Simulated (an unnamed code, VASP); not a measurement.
## ReBr2 in VASP and in the unnamed code

The input INCAR:

```
SYSTEM = ReBr2
ALGO = Normal ; EDIFF = 1E-6
ENCUT = 520 ; GGA = PE
ISIF = 2 ; ISMEAR = 0
ISPIN = 2 ; LASPH = .TRUE.
LCHARG = .FALSE. ; LMAXMIX = 4
LORBIT = 11 ; LREAL = .FALSE.
LWAVE = .FALSE. ; MAGMOM = 1 0 0
NBANDS = 22 ; NELM = 150
PREC = Accurate ; SIGMA = 0.1
```

KPOINTS

```
k-points
0
G
  6 6 6
  0 0 0
```

POSCAR

```
ReBr2
1.0
    0.0000000000      3.3036017299      3.3036017299
    3.3036017299      0.0000000000      3.3036017299
    3.3036017299      3.3036017299      0.0000000000
Re Br
1 2
Direct
    0.0000000000      0.0000000000      0.0000000000
    0.2500000000      0.2500000000      0.2500000000
    0.7500000000      0.7500000000      0.7500000000
```

Input for the unnamed code:

```yaml
crystal:
  lattice:
    - [0.0, 3.3036017299, 3.3036017299]
    - [3.3036017299, 0.0, 3.3036017299]
    - [3.3036017299, 3.3036017299, 0.0]
  atoms:
    - { symbol: Re, position: [0.0, 0.0, 0.0], spin: 1.0 }
    - { symbol: Br, position: [0.25, 0.25, 0.25] }
    - { symbol: Br, position: [0.75, 0.75, 0.75] }
basis:
  ecutwfc: 420
kpoints:
  mp_grid: { grid: [6, 6, 6] }
hamiltonian:
  xc: pbe
scf:
  occupations: { method: gaussian, width: 0.1 }
  lower_state_search: "off"
output:
  forces: true
  stress: true
  eigenvalues: true
  populations: true
magnetization:
  spin_polarized: true
```

Alike in both runs: task single point; functional PBE; k mesh 6 × 6 × 6; occupations gaussian, width 0.1 eV; collinear spin.

|  | VASP | unnamed code |
| --- | --- | --- |
| version | VASP 6.6.1 | unnamed code |
| potentials or method | VASP PAW PBE potentials, release 64 (Re, Br) | scalar-relativistic, plane waves, PAW |
| plane-wave cutoff (eV) | 520 | 420 |
| valence electrons in the cell | 21 | 29 |

VASP gave:

| Property | Result |
| --- | --- |
| gap on the k mesh at the Fermi level (eV) | none |
| pressure (GPa) | -9.6 |
| net moment per atom (μB) | 0.06 |
| size of the moment on the site where the two differ most (μB) | 0.18 |

Question: Which values does the unnamed code return?

Answer: gap on the k mesh at the Fermi level (eV): none; pressure (GPa): -9.6; net moment per atom (μB): 0.07; size of the moment on the site where the two differ most (μB): 0.17.

Site moments also hang on the region over which each program counts them. A gap of «none» marks a metal or a gap that the smearing closes. VASP's potentials hold 21 valence electrons a cell and the unnamed code's 29, so a difference there can come from the potentials and not from the codes.

Neither program's run includes spin-orbit coupling.

How long it took:

|  | VASP | unnamed code |
| --- | --- | --- |
| wall time | not given | 7.1 s |
| run on | 1 core | 1 thread |
| processor | Intel Xeon 8259CL | Arm Neoverse V1 |
| launch command | `mpirun -np 1 vasp_std > vasp.out` | `dft run input.yaml --threads 1 --pin off --max-ram 2560MiB --backend cpu --events-out ev --progress --plain --runs-dir out` |

Each run was timed once on a shared host, so it is rough. A run may also have computed things that aren't shown. The unnamed code was a development build.
